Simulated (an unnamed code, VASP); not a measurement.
## Two plane-wave programs on HfC

File INCAR:

```
PREC     = Accurate       # precision mode
ENCUT    = 600            # plane-wave cutoff, eV
EDIFF    = 1E-6           # SCF threshold, eV
ISMEAR   = 0              # smearing method
SIGMA    = 0.1            # smearing width, eV
LREAL    = False          # projectors in reciprocal space
LASPH    = True           # aspherical terms in the spheres
NELM     = 100            # most SCF steps
ALGO     = Normal         # electronic algorithm
ISIF     = 3              # what is computed and relaxed
LWAVE    = False          # write WAVECAR
LCHARG   = False          # write CHGCAR
GGA      = PE             # functional
IBRION   = 2              # ionic algorithm
NSW      = 80             # ionic steps
EDIFFG   = -0.05          # ionic threshold
```

The input KPOINTS:

```
Automatic mesh
0
Gamma
  6 6 4
```

File POSCAR:

```
HfC
1.0
    3.7435624979      0.0000000000      0.0000000000
   -1.8717812490      3.2420202239      0.0000000000
    0.0000000000      0.0000000000      6.1436999882
Hf C
2 2
Direct
    0.3333333333      0.6666666667      0.4995817072
    0.6666666667      0.3333333333      0.9995817072
    0.3333333333      0.6666666667      0.8754182928
    0.6666666667      0.3333333333      0.3754182928
```

Input for the unnamed code:

```yaml
crystal:
  lattice:
    - [3.7435624979, 0.0, 0.0]
    - [-1.871781249, 3.2420202239, 0.0]
    - [0.0, 0.0, 6.1436999882]
  atoms:
    - { symbol: Hf, position: [0.3333333333, 0.6666666667, 0.4995817072] }
    - { symbol: Hf, position: [0.6666666667, 0.3333333333, 0.9995817072] }
    - { symbol: C, position: [0.3333333333, 0.6666666667, 0.8754182928] }
    - { symbol: C, position: [0.6666666667, 0.3333333333, 0.3754182928] }
basis:
  ecutwfc: 420
kpoints:
  mp_grid: { grid: [6, 6, 4] }
hamiltonian:
  xc: pbe
scf:
  occupations: { method: gaussian, width: 0.1 }
output:
  forces: true
  stress: true
  eigenvalues: true
relax:
  adjacent_minimum: "off"
  f_tol: 0.05
  max_steps: 60
  cell: { stress_tol: 0.5 }
```

Alike in both runs: task relaxation of cell and atoms; functional PBE; k mesh 6 × 6 × 4; occupations gaussian, width 0.1 eV; no spin polarisation.

|  | VASP | unnamed code |
| --- | --- | --- |
| version | VASP 6.6.1 | unnamed code |
| potentials or method | VASP PAW PBE potentials, release 64 (Hf_pv, C), cutoff 600 eV | scalar-relativistic, plane waves, PAW |
| valence electrons in the cell | 28 | 60 |

|  | VASP | unnamed code | unnamed code less VASP |
| --- | --- | --- | --- |
| gap on the k mesh at the Fermi level, each at its own relaxed structure (eV) | none | none | - |
| relaxed volume (Å³/atom) | 14.86 | 14.93 | +0.066 |
| relaxed cell length with the largest relative difference (Å) | 4.649 | 4.658 | +0.0095 |

A gap of «none» marks a metal or a gap that the smearing closes. VASP's potentials hold 28 valence electrons a cell and the unnamed code's 60, so a difference there can come from the potentials and not from the codes.

Spin-orbit coupling is off throughout. Noted on VASP's run: the volume moved by over 15 %.

Time and hardware:

|  | unnamed code | VASP |
| --- | --- | --- |
| wall time | 98 s | not given |
| run on | 1 thread | 1 core |
| processor | Intel Xeon Platinum 8259CL (Skylake/Cascade Lake) | Intel Xeon 8259CL |
| launch command | `dft run input.yaml --threads 1 --pin off --max-ram 2560MiB --backend cpu --events-out ev --progress --plain --runs-dir out` | `mpirun -np 1 vasp_std > vasp.out` |

Each time is that of a single run on a shared host, so it is rough. The unnamed code's time covers its whole relaxation, of 15 steps. The unnamed code was a development build. These times show the scale of the cost.
